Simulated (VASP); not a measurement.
# PbO2 (R-3m) in VASP: a series of runs

Runs on PbO2. Level: PBE. Tasks: relaxation of cell and atoms, single point.

Program: VASP 6.6.1. These are calculated values, not measurements. Logs are shortened: lines on timing, memory, paths and dates and some standing lists are left out, and cuts for length are marked.

### 1 The cell of the first run

Symmetry: R-3m, No. 166, trigonal system. Conventional cell: a = 3.438 Å, b = 3.438 Å, c = 13.592 Å, α = 90.00°, β = 90.00°, γ = 120.00°. Within 3.0 Å of Pb (site symmetry -3m) lie 6 O at 2.24 Å. Within 3.0 Å of O (site symmetry 3m) lie 3 Pb at 2.24 Å and 3 O at 2.88 Å.

### 2 Relaxation of cell and atoms, PBE (atoms taken out)

INCAR

```
  PREC = Accurate
  ENCUT = 910
  EDIFF = 1E-7
  ISMEAR = 0
  SIGMA = 0.01
  LREAL = F
  LASPH = T
  NELM = 120
  ALGO = Normal
  ISIF = 3
  LWAVE = F
  LCHARG = F
  GGA = PE
  IBRION = 2
  NSW = 100
  EDIFFG = -0.01
  GGA_COMPAT = F
  NELMIN = 4
```

KPOINTS

```
Automatic mesh
0
Gamma
  12 12 12
```

POSCAR

```
PbO2
1.0
    1.7189456660      0.9924337430      4.5306621427
   -1.7189456660      0.9924337430      4.5306621427
    0.0000000000     -1.9848674860      4.5306621427
Pb O
1 2
Direct
    0.0000000000      0.0000000000      0.0000000000
    0.2565400605      0.2565400605      0.2565400605
    0.7434599395      0.7434599395      0.7434599395
```

Potentials or basis: VASP PAW PBE potentials, release 64 (Pb_d, O_h).

Run with:

```sh
$ cat potpaw_PBE.64/Pb_d/POTCAR potpaw_PBE.64/O_h/POTCAR > POTCAR
$ mpirun -np 1 vasp_std > vasp.out
```

OUTCAR:

```text
PREC = Accurate
   ENCUT = 910
   EDIFF = 1E-7
   ISMEAR = 0
   LREAL = F
   LASPH = T
   NELM = 120
   ISIF = 3
   GGA = PE
   IBRION = 2
   NSW = 100
   EDIFFG = -0.01
   NELMIN = 4

 ion  position               nearest neighbor table
   1  0.000  0.000  0.000-   3 2.24   3 2.24   2 2.24   2 2.24   3 2.24   2 2.24
   2  0.257  0.257  0.257-   1 2.24   1 2.24   1 2.24
   3  0.743  0.743  0.743-   1 2.24   1 2.24   1 2.24

  LATTYP: Found a trigonal (rhomboedric) cell.
 ALAT       =     4.9463722452
 COS(alpha) =     0.7584646500

  Lattice vectors:

 A1 = (   1.7189456660,   0.9924337430,   4.5306621427)
 A2 = (  -1.7189456660,   0.9924337430,   4.5306621427)
 A3 = (   0.0000000000,  -1.9848674860,   4.5306621427)

Analysis of symmetry for initial positions (statically):
=====================================================================
 Subroutine PRICEL returns:
 Original cell was already a primitive cell.

 Routine SETGRP: Setting up the symmetry group for a
 trigonal (rhombohedral) supercell.

 Subroutine GETGRP returns: Found 12 space group operations
 (whereof 12 operations were pure point group operations)
 out of a pool of 12 trial point group operations.

The static configuration has the point symmetry D_3d.

Analysis of symmetry for dynamics (positions and initial velocities):
=====================================================================
 Subroutine PRICEL returns:
 Original cell was already a primitive cell.

 Routine SETGRP: Setting up the symmetry group for a
 trigonal (rhombohedral) supercell.

 Subroutine GETGRP returns: Found 12 space group operations
 (whereof 12 operations were pure point group operations)
 out of a pool of 12 trial point group operations.

The dynamic configuration has the point symmetry D_3d.

 Subroutine INISYM returns: Found 12 space group operations
 (whereof 12 operations are pure point group operations),
 and found     1 'primitive' translations

----------------------------------------------------------------------------------------

                                     Primitive cell

  volume of cell :      46.3742

  direct lattice vectors                    reciprocal lattice vectors
     1.718945666  0.992433743  4.530662143     0.290875977  0.167937324  0.073572763
    -1.718945666  0.992433743  4.530662143    -0.290875977  0.167937324  0.073572763
     0.000000000 -1.984867486  4.530662143     0.000000000 -0.335874647  0.073572763

  length of vectors
     4.946372245  4.946372245  4.946372245     0.343838233  0.343838233  0.343838233

  position of ions in fractional coordinates (direct lattice)
     0.000000000  0.000000000  0.000000000
     0.256540061  0.256540061  0.256540061
     0.743459939  0.743459939  0.743459939

  ion indices of the primitive-cell ions
   primitive index   ion index
                 1           1
                 2           2
                 3           3

----------------------------------------------------------------------------------------

 KPOINTS: Automatic mesh

Automatic generation of k-mesh.
 Grid dimensions read from file:
 generate k-points for:   12   12   12

 Generating k-lattice:

  Cartesian coordinates                     Fractional coordinates (reciprocal lattice)
     0.024239665  0.013994777  0.006131064     0.083333333  0.000000000  0.000000000
    -0.024239665  0.013994777  0.006131064     0.000000000  0.083333333  0.000000000
     0.000000000 -0.027989554  0.006131064     0.000000000  0.000000000  0.083333333

  Length of vectors
     0.028653186  0.028653186  0.028653186

  Shift w.r.t. Gamma in fractional coordinates (k-lattice)
     0.000000000  0.000000000  0.000000000

 Subroutine IBZKPT returns following result:
 ===========================================

 Found    189 irreducible k-points:

 Following reciprocal coordinates:
            Coordinates               Weight
  0.000000  0.000000  0.000000      1.000000
  0.083333 -0.000000  0.000000      6.000000
  0.166667 -0.000000  0.000000      6.000000
  0.250000 -0.000000  0.000000      6.000000
  0.333333 -0.000000  0.000000      6.000000
  0.416667 -0.000000  0.000000      6.000000
[... 16 lines left out ...]
  0.500000  0.166667  0.000000     12.000000
 -0.416667  0.166667  0.000000     12.000000
 [... further k-points ...]
   k-points           NKPTS =    189   k-points in BZ     NKDIM =    189   number of bands    NBANDS=     17
   number of dos      NEDOS =    301   number of ions     NIONS =      3
   total plane-waves  NPLWV = 125000
   dimension x,y,z NGX =    50 NGY =   50 NGZ =   50
   dimension x,y,z NGXF=   100 NGYF=  100 NGZF=  100
   ions per type =               1   2
   NGX,Y,Z   is equivalent  to a cutoff of  16.80, 16.80, 16.80 a.u.
   NGXF,Y,Z  is equivalent  to a cutoff of  33.61, 33.61, 33.61 a.u.
 SYSTEM =  unknown system
   PREC   = accura    normal or accurate (medium, high low for compatibility)
   ISTART =      0    job   : 0-new  1-cont  2-samecut
   ICHARG =      2    charge: 1-file 2-atom 10-const
   ISPIN  =      1    spin polarized calculation?
   LNONCOLLINEAR =      F non collinear calculations
   LSORBIT =      F    spin-orbit coupling
   LASPH  =      T    aspherical Exc in radial PAW
   ENCUT  =  910.0 eV  66.88 Ry    8.18 a.u.  12.17 12.17 12.17*2*pi/ulx,y,z
   NELM   =    120;   NELMIN=  4; NELMDL= -5     # of ELM steps
   EDIFF  = 0.1E-06   stopping-criterion for ELM
   LREAL  =      F    real-space projection
   EDIFFG = -.1E-01   stopping-criterion for IOM
   NSW    =    100    number of steps for IOM
   IBRION =      2    ionic relax: 0-MD 1-quasi-New 2-CG
   NFREE  =      1    steps in history (QN), initial steepest desc. (CG)
   ISIF   =      3    stress and relaxation
   ISYM   =      2    0-nonsym 1-usesym 2-fastsym
   POTIM  = 0.5000    time-step for ionic-motion
   TEBEG  =    0.0;   TEEND  =   0.0 temperature during run
   PSTRESS=    0.0 pullay stress
   NELECT =      26.0000    total number of electrons
   NUPDOWN=      -1.0000    fix difference up-down
   EMIN   =  10.00;   EMAX   =-10.00  energy-range for DOS
   EFERMI =   0.00;   METHOD = LEGACY
   ISMEAR =     0;   SIGMA  =   0.01  broadening in eV -4-tet -1-fermi 0-gaus
   EFERMI_NEDOS =   21; number of points for ismear=-14 and -15
   IALGO  =     38    algorithm
   IMIX   =      4    mixing-type and parameters
     AMIX     =   0.40;   BMIX     =  1.00
     AMIX_MAG =   1.60;   BMIX_MAG =  1.00
  volume/ion in A,a.u.               =      15.46       104.32
  Fermi-wavevector in a.u.,A,eV,Ry     =   1.349917  2.550973 24.793571  1.822276
  Thomas-Fermi vector in A             =   2.477464
   LORBIT       =      0    0 simple, 1 ext, 2 COOP (PROOUT), +10 PAW based schemes
   GGA     = PE    functional components
   LHFCALC =     F    Hartree Fock is set to
   AEXX    =    0.0000 exact exchange contribution
   IVDW    =     0    specifies the selected vdW correction
   LEPSILON=     F    determine dielectric tensor
   LRPA    =     F    only Hartree local field effects (RPA)
 conjugate gradient relaxation of ions
 non-spin polarized calculation
 Gauss-broadening in eV      SIGMA  =   0.01
  energy-cutoff  :      910.00
  volume of cell :       46.37
 maximum number of plane-waves:      2944
 NGX is ok and might be reduce to    50

--------------------------------------- Ionic step        1  -------------------------------------------

 number of electron      26.0000002 magnetization

 Free energy of the ion-electron system (eV)
  ---------------------------------------------------
  ext. energy  EPLUGINS =         0.00000000
  ---------------------------------------------------
  free energy    TOTEN  =       -15.70251421 eV

  energy without entropy =      -15.70251421  energy(sigma->0) =      -15.70251421

------------------------ aborting loop because EDIFF is reached ----------------------------------------

  FORCE on cell =-STRESS in cart. coord.  units (eV):
  Direction    XX          YY          ZZ          XY          YZ          ZX
  --------------------------------------------------------------------------------------
  -------------------------------------------------------------------------------------
  Total        0.0435024      0.0435024     -0.1054783      0.0000000      0.0000000     -0.0000000
  in kB        1.5029601      1.5029601     -3.6441570      0.0000000      0.0000000     -0.0000000
  external PRESSURE =      -0.2127456 kB  Pullay stress =       0.0000000 kB
[... 92 lines left out ...]
  FREE ENERGIE OF THE ION-ELECTRON SYSTEM (eV)
  ---------------------------------------------------
  free  energy   TOTEN  =       -15.7030624716 eV

  energy  without entropy=      -15.7030624716  energy(sigma->0) =      -15.70306247

[... ionic steps 4 to 10 ...]

--------------------------------------- Ionic step       11  -------------------------------------------

 number of electron      26.0000000 magnetization

------------------------ aborting loop because EDIFF is reached ----------------------------------------

  FORCE on cell =-STRESS in cart. coord.  units (eV):
  Direction    XX          YY          ZZ          XY          YZ          ZX
  --------------------------------------------------------------------------------------
  -------------------------------------------------------------------------------------
  Total       -0.0164920     -0.0164920      0.0254956      0.0000000      0.0000000      0.0000000
  in kB       -0.5806951     -0.5806951      0.8977166      0.0000000      0.0000000      0.0000000
  external PRESSURE =      -0.0878912 kB  Pullay stress =       0.0000000 kB
[... 59 lines left out ...]
  energy  without entropy=      -15.7045720587  energy(sigma->0) =      -15.70457209

--------------------------------------- Ionic step       13  -------------------------------------------

 number of electron      26.0000001 magnetization

 Free energy of the ion-electron system (eV)
  ---------------------------------------------------
  ext. energy  EPLUGINS =         0.00000000
  ---------------------------------------------------
  free energy    TOTEN  =       -15.70459069 eV

  energy without entropy =      -15.70459068  energy(sigma->0) =      -15.70459068

 E-fermi :   3.8923     XC(G=0): -10.2442

 val. band max:        3.8625461993   @ k =   0.4167   0.4167   0.0000
 cond. band min:       3.9187392912   @ k =   0.0000   0.0000   0.0000
 fundamental gap:      0.0561930920
 Fermi energy:         3.8923409484

 k-point     1 :       0.0000    0.0000    0.0000
  band No.  band energies     occupation
      1     -14.1290      2.00000
      2     -12.1004      2.00000
      3     -11.5485      2.00000
      4     -11.5485      2.00000
      5     -11.3049      2.00000
      6     -11.2559      2.00000
[... 9 lines left out ...]
     16      13.6822      0.00000
     17      13.6822      0.00000
[... 443 lines left out ...]
      1     -13.7810      2.00000
      2     -13.0323      2.00000
      3     -11.4203      2.00000
      4     -11.2519      2.00000
      5     -11.2197      2.00000
      6     -10.7844      2.00000
[... 9 lines left out ...]
     16      12.5145      0.00000
     17      14.1289      0.00000

 [... further k-points ...]
[... 5 lines left out ...]
  --------------------------------------------------------------------------------------
  -------------------------------------------------------------------------------------
  Total       -0.0138303     -0.0138303      0.0041390      0.0000000     -0.0000000      0.0000000
  in kB       -0.4891851     -0.4891851      0.1463988      0.0000000     -0.0000000      0.0000000
  external PRESSURE =      -0.2773238 kB  Pullay stress =       0.0000000 kB
[... 18 lines left out ...]
  FREE ENERGIE OF THE ION-ELECTRON SYSTEM (eV)
  ---------------------------------------------------
  free  energy   TOTEN  =       -15.7045906867 eV

  energy  without entropy=      -15.7045906802  energy(sigma->0) =      -15.70459068

 reached required accuracy - stopping structural energy minimisation
```

Run time: 1.9 h. Hardware: 1 thread of Intel Xeon 6975P-C (Granite Rapids), shared host; peak memory 0.61 GiB.

What came out:

- Free energy: -15.7046 eV
- Relaxed volume: 15.10 Å³/atom
- Relaxed cell: a = 4.824 Å, b = 4.824 Å, c = 4.824 Å, α = 41.91°, β = 41.91°, γ = 41.91°
- Space group after relaxing (to 0.1 Å): R-3m (No. 166)
- Energy gained by relaxing: 0.7 meV/atom
- Ionic steps: 13
- Pressure after relaxing: 0.0 GPa
- Band gap on the k mesh: 0.06 eV (least direct gap 0.10 eV)

Step by step:
```
step  energy change (eV)  largest force (eV/Å)  pressure (GPa)  volume (Å³)
   1              0.0000                0.0186           -0.02        46.37
   2             -0.0002                0.0150           -0.14        46.36
   3             -0.0005                0.0075           -0.39        46.33
   4             -0.0003                0.0088           -0.90        46.26
   5             -0.0006                0.0024           -0.55        46.31
   6             -0.0007                0.0052           -0.53        46.28
   7             -0.0009                0.0134           -0.44        46.20
   8             -0.0012                0.0297           -0.29        46.03
   9             -0.0015                0.0622            0.03        45.69
  10             -0.0016                0.0548            0.03        45.64
  11             -0.0019                0.0335           -0.01        45.50
  12             -0.0021                0.0103           -0.04        45.23
  13             -0.0021                0.0009           -0.03        45.30
```

Final structure:
```
Pb O
1.0
     1.72525    0.99607    4.39313
    -1.72525    0.99607    4.39313
     0.00000   -1.99215    4.39313
Pb O
1 2
Direct
  0.00000 0.00000 0.00000
  0.25476 0.25476 0.25476
  0.74524 0.74524 0.74524
```

Caveat: the cell differs from its parent crystal (atoms taken out); spin-orbit coupling is left out, which moves the levels of the heavy elements. A k mesh can miss the band edges.

### 3 Single point, PBE

This run uses another cell than the first one, of 15.25 Å³/atom.

INCAR

```
SYSTEM = PbO2
PREC = Accurate ; ENCUT = 600
EDIFF = 1E-6 ; ISMEAR = 0
SIGMA = 0.01 ; LREAL = .FALSE.
LASPH = .TRUE. ; NELM = 120
ALGO = Normal ; ISIF = 2
LWAVE = .FALSE. ; LCHARG = .FALSE.
GGA = PE ; NBANDS = 20
GGA_COMPAT = .FALSE.
```

KPOINTS

```
regular mesh
0
G
  12 12 12
  0 0 0
```

POSCAR

```
PbO2
1.0
    1.7232766895      0.9949342606      4.4461095100
   -1.7232766895      0.9949342606      4.4461095100
    0.0000000000     -1.9898685212      4.4461095100
Pb O
1 2
Direct
    0.0000000000      0.0000000000      0.0000000000
    0.2556365702      0.2556365702      0.2556365702
    0.7443634298      0.7443634298      0.7443634298
```

Potentials or basis: VASP PAW PBE potentials, release 64 (Pb_d, O).

Run with:

```sh
$ cat potpaw_PBE.64/Pb_d/POTCAR potpaw_PBE.64/O/POTCAR > POTCAR
$ mpirun -np 1 vasp_std > vasp.out
```

Wall time 5.7 min (1 thread of Oxide Virtual Turin-like, shared host); peak memory 0.34 GiB.

The run converged. Its results:

```yaml
Free_energy: -15.6848 eV
Pressure: 0.2 GPa
Largest_force: 0.031 eV/Å
Band_gap_on_the_k_mesh: 0.11 eV (least direct gap 0.16 eV)
```

Forces in eV/Å, atoms in the order of the input:
```
Pb   0.000  0.000  0.000
O    0.000  0.000 -0.031
O    0.000  0.000  0.031
```

Stress tensor (GPa, compression positive):
```
 0.27  0.00  0.00
 0.00  0.27  0.00
 0.00  0.00 -0.08
```

Levels at points of the mesh, in eV from the valence-band top:
```
           k point  band 10  band 11  band 12  band 13  band 14  band 15  band 16  band 17
(0.00, 0.00, 0.00)    -1.37    -0.76    -0.76    -0.06     0.11     5.12     9.87     9.87
(0.50, 0.00, 0.00)    -2.73    -1.67    -0.74    -0.61     3.09     7.13     8.70    11.36
(0.50, 0.50, 0.00)    -2.99    -0.97    -0.28     0.00     2.71     6.03     9.54    10.45
(0.50, 0.50, 0.50)    -1.56    -1.56    -0.62    -0.62     1.95     5.11    10.27    10.27
```

Caveat: spin-orbit coupling is left out, which moves the levels of the heavy elements. A k mesh can miss the band edges.

### 4 Relaxation of cell and atoms, PBE

This run uses another cell than the first one, of 15.27 Å³/atom.

INCAR

```
SYSTEM = PbO2
ALGO = Normal
EDIFF = 1E-7
EDIFFG = -0.001
ENCUT = 600
GGA = PE
GGA_COMPAT = .False.
IBRION = 2
ISIF = 3
ISMEAR = 0
LASPH = .True.
LCHARG = .False.
LREAL = .False.
LWAVE = .False.
NELM = 120
NELMIN = 4
NSW = 80
PREC = Accurate
SIGMA = 0.01
```

KPOINTS

```
k-points
0
Gamma
  12 12 12
  0 0 0
```

POSCAR

```
PbO2
1.0
    1.7229055308      0.9947199720      4.4559399160
   -1.7229055308      0.9947199720      4.4559399160
    0.0000000000     -1.9894399440      4.4559399160
Pb O
1 2
Direct
    0.0000000000      0.0000000000      0.0000000000
    0.2557609933      0.2557609933      0.2557609933
    0.7442390067      0.7442390067      0.7442390067
```

Run with:

```sh
$ cat potpaw_PBE.64/Pb_d/POTCAR potpaw_PBE.64/O/POTCAR > POTCAR
$ mpirun -np 1 vasp_std > vasp.out
```

Wall time 43 min (1 thread of Oxide Virtual Turin-like, shared host); peak memory 0.34 GiB.

Results (log left out):

```
Free energy                           : -15.6863 eV
Relaxed volume                        : 14.92 Å³/atom
Relaxed cell                          : a = 4.757 Å, b = 4.757 Å, c = 4.757 Å, α = 42.65°, β = 42.65°, γ = 42.65°
Space group after relaxing (to 0.1 Å) : R-3m (No. 166)
Energy gained by relaxing             : 0.5 meV/atom
Ionic steps                           : 15
Pressure after relaxing               : 0.0 GPa
Band gap on the k mesh                : zero (bands 13 and 14 overlap by 0.03 eV)
```

The path:
| step | energy change (eV) | largest force (eV/Å) | pressure (GPa) | volume (Å³) |
| --- | --- | --- | --- | --- |
| 1 | 0.0000 | 0.0318 | 0.17 | 45.82 |
| 2 | -0.0001 | 0.0007 | -0.24 | 45.93 |
| 3 | -0.0001 | 0.0098 | -0.13 | 45.90 |
| 4 | -0.0002 | 0.0097 | -0.13 | 45.85 |
| 5 | -0.0005 | 0.0097 | -0.12 | 45.71 |
| 6 | -0.0010 | 0.0091 | -0.09 | 45.43 |
| 7 | -0.0015 | 0.0073 | 0.02 | 44.87 |
| 8 | -0.0015 | 0.0061 | 0.06 | 44.71 |
| 9 | -0.0015 | 0.0061 | 0.05 | 44.75 |
| 10 | -0.0012 | 0.0388 | -0.47 | 44.85 |
| 11 | -0.0015 | 0.0010 | -0.01 | 44.76 |
| 12 | -0.0015 | 0.0013 | 0.00 | 44.76 |
| 13 | -0.0015 | 0.0015 | 0.00 | 44.76 |
| 14 | -0.0015 | 0.0014 | 0.00 | 44.76 |
| 15 | -0.0015 | 0.0001 | 0.00 | 44.76 |

Final structure:
```yaml
crystal:
  lattice:
    - [1.72997, 0.99880, 4.31752]
    - [-1.72997, 0.99880, 4.31752]
    - [0.00000, -1.99760, 4.31752]
  atoms:
    - { symbol: Pb, position: [0.00000, 0.00000, 0.00000] }
    - { symbol: O, position: [0.25391, 0.25391, 0.25391] }
    - { symbol: O, position: [0.74609, 0.74609, 0.74609] }
```

Levels at points of the mesh, in eV from the Fermi level:
| k point | band 11 | band 12 | band 13 | band 14 | band 15 | band 16 |
| --- | --- | --- | --- | --- | --- | --- |
| (0.00, 0.00, 0.00) | -0.85 | -0.85 | -0.06 | -0.04 | 5.07 | 9.70 |
| (0.50, 0.00, 0.00) | -1.77 | -0.86 | -0.71 | 3.04 | 7.16 | 8.61 |
| (0.50, 0.50, 0.00) | -0.92 | -0.29 | -0.01 | 2.60 | 5.97 | 9.55 |
| (0.50, 0.50, 0.50) | -1.65 | -0.67 | -0.67 | 2.01 | 5.16 | 10.19 |

Caveat: semilocal functionals underestimate gaps, and a narrow one can read as zero; spin-orbit coupling is left out, which moves the levels of the heavy elements.

### 5 Overview

| task | potentials or basis | cell | cutoff (eV) | gap on the mesh (eV) | pressure (GPa) | relaxed volume (Å³/atom) |
| --- | --- | --- | --- | --- | --- | --- |
| relaxation of cell and atoms | VASP PAW PBE potentials, release 64 (Pb_d, O_h) | relaxed from a = 4.946 Å, angles 40.7°, 3 atoms, atomic positions A | 910 | 0.06 | 0.0 | 15.10 |
| single point | VASP PAW PBE potentials, release 64 (Pb_d, O) | a = 4.871 Å, angles 41.4°, 3 atoms, atomic positions B | 600 | 0.11 | 0.2 | - |
| relaxation of cell and atoms | VASP PAW PBE potentials, release 64 (Pb_d, O) | relaxed from a = 4.880 Å, angles 41.3°, 3 atoms, atomic positions C | 600 | none | 0.0 | 14.92 |

Alike in all rows: level PBE; no spin polarisation; k mesh 12 × 12 × 12; smearing gaussian 0.01 eV.

Caveats: spin-orbit coupling is left out, which moves the levels of the heavy elements; semilocal functionals underestimate gaps, and a narrow one can read as zero (at least some runs).

Total energies depend on the potentials used, so only differences within one code and one set of settings carry meaning.

The gap in the log of VASP goes by the Fermi energy; the results here count the filled bands.